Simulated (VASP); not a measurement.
Write the native input for VASP 6.6.1 that does the following.

```
Task                   : relaxation of cell and atoms
Functional             : PBE
Potentials or basis    : VASP PAW PBE potentials, release 64 (Cs_sv, V_sv, H)
Cutoff                 : 600 eV
k mesh                 : 4 × 4 × 4
Occupations            : gaussian, width 0.1 eV
Spin                   : collinear spin, ferromagnetic start
Starting moments       : [0.0, 0.0, 2.0, 0.0, 0.0, 0.0, 0.0, 0.0, 0.0] μB
Dipole correction      : no
Further INCAR settings : ALGO = Normal; EDIFF = 1e-06; IBRION = 2; EDIFFG = -0.04; NSW = 90; ISIF = 3
```

The structure of Cs2VH6 lies in POSCAR:

```
Cs2VH6
1.0
    0.0000000000      4.2764795500      4.2764795500
    4.2764795500      0.0000000000      4.2764795500
    4.2764795500      4.2764795500      0.0000000000
Cs V H
2 1 6
Direct
    0.2500000000      0.2500000000      0.2500000000
    0.7500000000      0.7500000000      0.7500000000
    0.0000000000      0.0000000000      0.0000000000
    0.1862282200      0.8137717800      0.8137717800
    0.8137717800      0.1862282200      0.1862282200
    0.8137717800      0.1862282200      0.8137717800
    0.1862282200      0.8137717800      0.1862282200
    0.8137717800      0.8137717800      0.1862282200
    0.1862282200      0.1862282200      0.8137717800
```

The cell was generated, and may not be a known phase.

These files were run (other wordings do the same):

INCAR

```
SYSTEM = Cs2VH6
PREC     = Accurate       ! precision mode
ENCUT    = 600            ! plane-wave cutoff, eV
EDIFF    = 1E-6           ! SCF threshold, eV
ISMEAR   = 0              ! smearing method
SIGMA    = 0.1            ! smearing width, eV
LREAL    = .False.        ! projectors in reciprocal space
LASPH    = .True.         ! aspherical terms in the spheres
NELM     = 150            ! most SCF steps
ALGO     = Normal         ! electronic algorithm
ISIF     = 3              ! what is computed and relaxed
LWAVE    = .False.        ! write WAVECAR
LCHARG   = .False.        ! write CHGCAR
ISPIN    = 2              ! spin polarisation
MAGMOM   = 0 0 2 0 0 0 0 0 0 ! initial moments
LORBIT   = 11             ! projections on sites
LMAXMIX  = 4              ! l up to which the mixer works
GGA      = PE             ! functional
IBRION   = 2              ! ionic algorithm
NSW      = 90             ! ionic steps
EDIFFG   = -0.04          ! ionic threshold
```

KPOINTS

```
Automatic mesh
0
Gamma
  4 4 4
  0 0 0
```

Potentials or basis: VASP PAW PBE potentials, release 64 (Cs_sv, V_sv, H).

Command:

```console
$ cat potpaw_PBE.64/Cs_sv/POTCAR potpaw_PBE.64/V_sv/POTCAR potpaw_PBE.64/H/POTCAR > POTCAR
$ mpirun -np 1 vasp_std > vasp.out
```

It gave:

- Relaxed volume: 22.11 Å³/atom
- Relaxed cell: a = 6.553 Å, b = 6.553 Å, c = 6.553 Å, α = 60.00°, β = 60.00°, γ = 60.00°
- Space group after relaxing (to 0.1 Å): Fm-3m (No. 225)
- Energy gained by relaxing: 133.8 meV/atom
- Ionic steps: 6
- Pressure after relaxing: -0.3 GPa
- Largest force after relaxing: 0.010 eV/Å
- Band gap on the k mesh: zero (filled and empty bands overlap)
- Net moment: 1.00 μB per cell
- Site moments: Cs +0.00; V +0.96; H -0.01 μB
- Valence electrons inside the program's atomic spheres: Cs 6.57; V 11.29; H 0.54

Caveat: the volume moved by over 15 % at a fixed basis, so the end points are rough; spin-orbit coupling is left out, which moves the levels of the heavy elements.

It took 8.9 min on 1 thread of Intel(R) Xeon(R) Platinum 8375C CPU @ 2.90GHz (Ice Lake) (shared host), peak memory 0.45 GiB.
